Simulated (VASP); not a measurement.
# AlN (P6_3mc) in VASP: single point with PBE

Aim: the single point of AlN with PBE.

Program: VASP 6.6.1. These are calculated values, not measurements. Logs are shortened: lines on timing, memory, paths and dates and some standing lists are left out, and cuts for length are marked.

## (1) The cell of the first run

Symmetry: P6_3mc, No. 186, hexagonal system. The conventional cell has a = 3.130 Å, b = 3.130 Å, c = 5.017 Å, α = 90.00°, β = 90.00°, γ = 120.00°. Al (site symmetry 3m) has 4 N at 1.90 to 1.91 Å within 2.5 Å. N (site symmetry 3m) has 4 Al at 1.90 to 1.91 Å within 2.5 Å.

## (2) Single point, PBE

Contents of INCAR:

```
SYSTEM = AlN
ALGO = Normal ; EDIFF = 1E-6
ENCUT = 600 ; GGA = PE
GGA_COMPAT = .False. ; ISIF = 2
ISMEAR = 0 ; LASPH = .True.
LCHARG = .True. ; LELF = .True.
LREAL = .False. ; LVHAR = .True.
LWAVE = .False. ; NBANDS = 16
NELM = 120 ; PREC = Accurate
SIGMA = 0.01
```

Contents of KPOINTS:

```
k-points
0
Gamma
  6 6 4
  0 0 0
```

Contents of POSCAR:

```
AlN
1.0
    3.1297638669      0.0000000000      0.0000000000
   -1.5648819335      2.7104550166      0.0000000000
    0.0000000000      0.0000000000      5.0173206852
Al N
2 2
Direct
    0.3333333333      0.6666666667     -0.0022711168
    0.6666666667      0.3333333333      0.4977288832
    0.3333333333      0.6666666667      0.3792711168
    0.6666666667      0.3333333333      0.8792711168
```

Potentials or basis: VASP PAW PBE potentials, release 64 (Al, N).

Launch:

```console
$ cat potpaw_PBE.64/Al/POTCAR potpaw_PBE.64/N/POTCAR > POTCAR
$ mpirun -np 1 vasp_std > vasp.out
```

OUTCAR:

```text
SYSTEM = AlN
   EDIFF = 1E-6
   ENCUT = 600
   GGA = PE
   ISIF = 2
   ISMEAR = 0
   LASPH = .True.
   LREAL = .False.
   NELM = 120
   PREC = Accurate

 ion  position               nearest neighbor table
   1  0.333  0.667  0.998-   4 1.90   4 1.90   4 1.90   3 1.91   2 3.09   2 3.09   2 3.09   2 3.09
                             2 3.09   2 3.09
   2  0.667  0.333  0.498-   3 1.90   3 1.90   3 1.90   4 1.91   1 3.09   1 3.09   1 3.09   1 3.09
                             1 3.09   1 3.09
   3  0.333  0.667  0.379-   2 1.90   2 1.90   2 1.90   1 1.91
   4  0.667  0.333  0.879-   1 1.90   1 1.90   1 1.90   2 1.91

  LATTYP: Found a hexagonal cell.
 ALAT       =     3.1297638669
 C/A-ratio  =     1.6030987955

  Lattice vectors:

 A1 = (   3.1297638669,   0.0000000000,   0.0000000000)
 A2 = (  -1.5648819335,   2.7104550166,   0.0000000000)
 A3 = (   0.0000000000,   0.0000000000,   5.0173206852)

Analysis of symmetry for initial positions (statically):
=====================================================================
 Subroutine PRICEL returns:
 Original cell was already a primitive cell.

 Routine SETGRP: Setting up the symmetry group for a
 hexagonal supercell.

 Subroutine GETGRP returns: Found 12 space group operations
 (whereof  6 operations were pure point group operations)
 out of a pool of 24 trial point group operations.

The static configuration has the point symmetry C_3v.
 The point group associated with its full space group is C_6v.

Analysis of symmetry for dynamics (positions and initial velocities):
=====================================================================
 Subroutine PRICEL returns:
 Original cell was already a primitive cell.

 Routine SETGRP: Setting up the symmetry group for a
 hexagonal supercell.

 Subroutine GETGRP returns: Found 12 space group operations
 (whereof  6 operations were pure point group operations)
 out of a pool of 24 trial point group operations.

The dynamic configuration has the point symmetry C_3v.
 The point group associated with its full space group is C_6v.

 Subroutine INISYM returns: Found 12 space group operations
 (whereof  6 operations are pure point group operations),
 and found     1 'primitive' translations

----------------------------------------------------------------------------------------

                                     Primitive cell

  volume of cell :      42.5624

  direct lattice vectors                    reciprocal lattice vectors
     3.129763867  0.000000000  0.000000000     0.319512923  0.184470872  0.000000000
    -1.564881933  2.710455017  0.000000000     0.000000000  0.368941744  0.000000000
     0.000000000  0.000000000  5.017320685     0.000000000  0.000000000  0.199309564

  length of vectors
     3.129763867  3.129763867  5.017320685     0.368941744  0.368941744  0.199309564

  position of ions in fractional coordinates (direct lattice)
     0.333333333  0.666666667  0.997728883
     0.666666667  0.333333333  0.497728883
     0.333333333  0.666666667  0.379271117
     0.666666667  0.333333333  0.879271117

  ion indices of the primitive-cell ions
   primitive index   ion index
                 1           1
                 2           2
                 3           3
                 4           4

----------------------------------------------------------------------------------------

 KPOINTS: k-points

Automatic generation of k-mesh.
 Grid dimensions read from file:
 generate k-points for:    6    6    4

 Generating k-lattice:

  Cartesian coordinates                     Fractional coordinates (reciprocal lattice)
     0.053252154  0.030745145  0.000000000     0.166666667  0.000000000  0.000000000
     0.000000000  0.061490291  0.000000000     0.000000000  0.166666667  0.000000000
     0.000000000  0.000000000  0.049827391     0.000000000  0.000000000  0.250000000

  Length of vectors
     0.061490291  0.061490291  0.049827391

  Shift w.r.t. Gamma in fractional coordinates (k-lattice)
     0.000000000  0.000000000  0.000000000

 Subroutine IBZKPT returns following result:
 ===========================================

 Found     21 irreducible k-points:

 Following reciprocal coordinates:
            Coordinates               Weight
  0.000000  0.000000  0.000000      1.000000
  0.166667  0.000000  0.000000      6.000000
  0.333333  0.000000  0.000000      6.000000
  0.500000  0.000000  0.000000      3.000000
  0.166667  0.166667  0.000000      6.000000
  0.333333  0.166667  0.000000     12.000000
[... 13 lines left out ...]
  0.333333  0.166667  0.500000     12.000000
  0.333333  0.333333  0.500000      2.000000
   k-points           NKPTS =     21   k-points in BZ     NKDIM =     21   number of bands    NBANDS=     16
   number of dos      NEDOS =    301   number of ions     NIONS =      4
   total plane-waves  NPLWV =  31360
   dimension x,y,z NGX =    28 NGY =   28 NGZ =   40
   dimension x,y,z NGXF=    56 NGYF=   56 NGZF=   80
   ions per type =               2   2
   NGX,Y,Z   is equivalent  to a cutoff of  14.87, 14.87, 13.25 a.u.
   NGXF,Y,Z  is equivalent  to a cutoff of  29.75, 29.75, 26.51 a.u.
 SYSTEM =  AlN
   PREC   = accura    normal or accurate (medium, high low for compatibility)
   ISTART =      0    job   : 0-new  1-cont  2-samecut
   ICHARG =      2    charge: 1-file 2-atom 10-const
   ISPIN  =      1    spin polarized calculation?
   LNONCOLLINEAR =      F non collinear calculations
   LSORBIT =      F    spin-orbit coupling
   LASPH  =      T    aspherical Exc in radial PAW
   ENCUT  =  600.0 eV  44.10 Ry    6.64 a.u.   6.25  6.25 10.02*2*pi/ulx,y,z
   NELM   =    120;   NELMIN=  2; NELMDL= -5     # of ELM steps
   EDIFF  = 0.1E-05   stopping-criterion for ELM
   LREAL  =      F    real-space projection
   EDIFFG = 0.1E-04   stopping-criterion for IOM
   NSW    =      0    number of steps for IOM
   IBRION =     -1    ionic relax: 0-MD 1-quasi-New 2-CG
   NFREE  =      0    steps in history (QN), initial steepest desc. (CG)
   ISIF   =      2    stress and relaxation
   ISYM   =      2    0-nonsym 1-usesym 2-fastsym
   POTIM  = 0.5000    time-step for ionic-motion
   TEBEG  =    0.0;   TEEND  =   0.0 temperature during run
   PSTRESS=    0.0 pullay stress
   NELECT =      16.0000    total number of electrons
   NUPDOWN=      -1.0000    fix difference up-down
   EMIN   =  10.00;   EMAX   =-10.00  energy-range for DOS
   EFERMI =   0.00;   METHOD = LEGACY
   ISMEAR =     0;   SIGMA  =   0.01  broadening in eV -4-tet -1-fermi 0-gaus
   EFERMI_NEDOS =   21; number of points for ismear=-14 and -15
   IALGO  =     38    algorithm
   IMIX   =      4    mixing-type and parameters
     AMIX     =   0.40;   BMIX     =  1.00
     AMIX_MAG =   1.60;   BMIX_MAG =  1.00
  volume/ion in A,a.u.               =      10.64        71.81
  Fermi-wavevector in a.u.,A,eV,Ry     =   1.181516  2.232742 18.993462  1.395980
  Thomas-Fermi vector in A             =   2.317788
   LORBIT       =      0    0 simple, 1 ext, 2 COOP (PROOUT), +10 PAW based schemes
   GGA     = PE    functional components
   LHFCALC =     F    Hartree Fock is set to
   AEXX    =    0.0000 exact exchange contribution
   IVDW    =     0    specifies the selected vdW correction
   LEPSILON=     F    determine dielectric tensor
   LRPA    =     F    only Hartree local field effects (RPA)
 non-spin polarized calculation
 Gauss-broadening in eV      SIGMA  =   0.01
  energy-cutoff  :      600.00
  volume of cell :       42.56
 maximum number of plane-waves:      1436
 NGX is ok and might be reduce to    28

 number of electron      16.0000000 magnetization

 Free energy of the ion-electron system (eV)
  ---------------------------------------------------
  ext. energy  EPLUGINS =         0.00000000
  ---------------------------------------------------
  free energy    TOTEN  =       -29.78214494 eV

  energy without entropy =      -29.78214494  energy(sigma->0) =      -29.78214494

 E-fermi :   6.0559     XC(G=0): -10.8287

 val. band max:        5.9690312242   @ k =   0.0000   0.0000   0.0000
 cond. band min:      10.0158906658   @ k =   0.0000   0.0000   0.0000
 fundamental gap:      4.0468594415
 Fermi energy:         6.0558554397

 k-point     1 :       0.0000    0.0000    0.0000
  band No.  band energies     occupation
      1      -9.1019      2.00000
      2      -7.0179      2.00000
      3       0.0609      2.00000
      4       5.1233      2.00000
      5       5.1233      2.00000
      6       5.7662      2.00000
[... 8 lines left out ...]
     15      18.9379      0.00000
     16      18.9379      0.00000

 k-point     2 :       0.1667    0.0000    0.0000
  band No.  band energies     occupation
      1      -8.7626      2.00000
      2      -6.8345      2.00000
      3       0.4710      2.00000
      4       3.7194      2.00000
      5       4.4790      2.00000
      6       4.7383      2.00000
[... 8 lines left out ...]
     15      18.1970      0.00000
     16      18.6552      0.00000

 k-point     3 :       0.3333    0.0000    0.0000
  band No.  band energies     occupation
      1      -7.8893      2.00000
      2      -6.5093      2.00000
      3       1.5118      2.00000
      4       1.6188      2.00000
      5       2.6769      2.00000
      6       4.1568      2.00000
[... 8 lines left out ...]
     15      17.8697      0.00000
     16      20.1889      0.00000

 k-point     4 :       0.5000    0.0000    0.0000
  band No.  band energies     occupation
      1      -7.1871      2.00000
      2      -6.5117      2.00000
      3       0.5917      2.00000
      4       1.8459      2.00000
      5       2.6731      2.00000
      6       3.9141      2.00000
[... 8 lines left out ...]
     15      18.6509      0.00000
     16      20.8705      0.00000
[... 267 lines left out ...]
 k-point    19 :       0.1667    0.1667    0.5000
  band No.  band energies     occupation
      1      -7.4484      2.00000
      2      -7.4484      2.00000
      3       1.8020      2.00000
      4       1.8020      2.00000
      5       4.1704      2.00000
      6       4.1704      2.00000
[... 8 lines left out ...]
     15      18.7573      0.00000
     16      18.7573      0.00000

 k-point    20 :       0.3333    0.1667    0.5000
  band No.  band energies     occupation
      1      -6.8443      2.00000
      2      -6.8443      2.00000
      3       0.8804      2.00000
      4       0.8804      2.00000
      5       3.3880      2.00000
      6       3.3880      2.00000
[... 8 lines left out ...]
     15      19.2618      0.00000
     16      19.2618      0.00000

 k-point    21 :       0.3333    0.3333    0.5000
  band No.  band energies     occupation
      1      -6.6265      2.00000
      2      -6.6265      2.00000
      3       1.1891      2.00000
      4       1.1891      2.00000
      5       2.1803      2.00000
      6       2.1803      2.00000
[... 8 lines left out ...]
     15      19.6847      0.00000
     16      19.6847      0.00000

------------------------ aborting loop because EDIFF is reached ----------------------------------------

  FORCE on cell =-STRESS in cart. coord.  units (eV):
  Direction    XX          YY          ZZ          XY          YZ          ZX
  --------------------------------------------------------------------------------------
  -------------------------------------------------------------------------------------
  Total       -0.0807635     -0.0807635     -0.0754679      0.0000000     -0.0000000      0.0000000
  in kB       -3.0401838     -3.0401838     -2.8408447      0.0000000     -0.0000000      0.0000000
  external PRESSURE =      -2.9737374 kB  Pullay stress =       0.0000000 kB

 VOLUME and BASIS-vectors are now :
 -----------------------------------------------------------------------------
  energy-cutoff  :      600.00
  volume of cell :       42.56
      direct lattice vectors                 reciprocal lattice vectors
     3.129763867  0.000000000  0.000000000     0.319512923  0.184470872  0.000000000
    -1.564881933  2.710455017  0.000000000     0.000000000  0.368941744  0.000000000
     0.000000000  0.000000000  5.017320685     0.000000000  0.000000000  0.199309564

 POSITION                                       TOTAL-FORCE (eV/Angst)
 -----------------------------------------------------------------------------------
     -0.00000      1.80697      5.00593        -0.000000     -0.000000     -0.000334
      1.56488      0.90349      2.49727        -0.000000      0.000000     -0.000334
     -0.00000      1.80697      1.90292         0.000000     -0.000000      0.000334
      1.56488      0.90349      4.41159        -0.000000      0.000000      0.000334
 -----------------------------------------------------------------------------------
    total drift:                               -0.000000      0.000000      0.000454

  FREE ENERGIE OF THE ION-ELECTRON SYSTEM (eV)
  ---------------------------------------------------
  free  energy   TOTEN  =       -29.7821449353 eV

  energy  without entropy=      -29.7821449353  energy(sigma->0) =      -29.78214494
```

Run time: 25 s. Hardware: 1 thread of Intel Xeon 8481C, shared host; peak memory 0.17 GiB.

What came out:

```
Free energy            : -29.7821 eV
Pressure               : -0.3 GPa
Band gap on the k mesh : 4.05 eV
```

Levels at points of the mesh, in eV from the valence-band top:
| k point | band 5 | band 6 | band 7 | band 8 | band 9 | band 10 | band 11 | band 12 |
| --- | --- | --- | --- | --- | --- | --- | --- | --- |
| (0.00, 0.00, 0.00) | -0.85 | -0.20 | -0.20 | 0.00 | 4.05 | 6.51 | 10.46 | 11.03 |
| (0.50, 0.00, 0.00) | -3.30 | -2.05 | -1.74 | -0.68 | 5.76 | 5.76 | 8.03 | 10.15 |
| (0.00, 0.00, 0.50) | -0.53 | -0.53 | -0.53 | -0.53 | 6.31 | 6.31 | 10.17 | 10.17 |
| (0.50, 0.00, 0.50) | -1.44 | -1.44 | -1.35 | -1.35 | 5.25 | 5.25 | 9.14 | 9.14 |
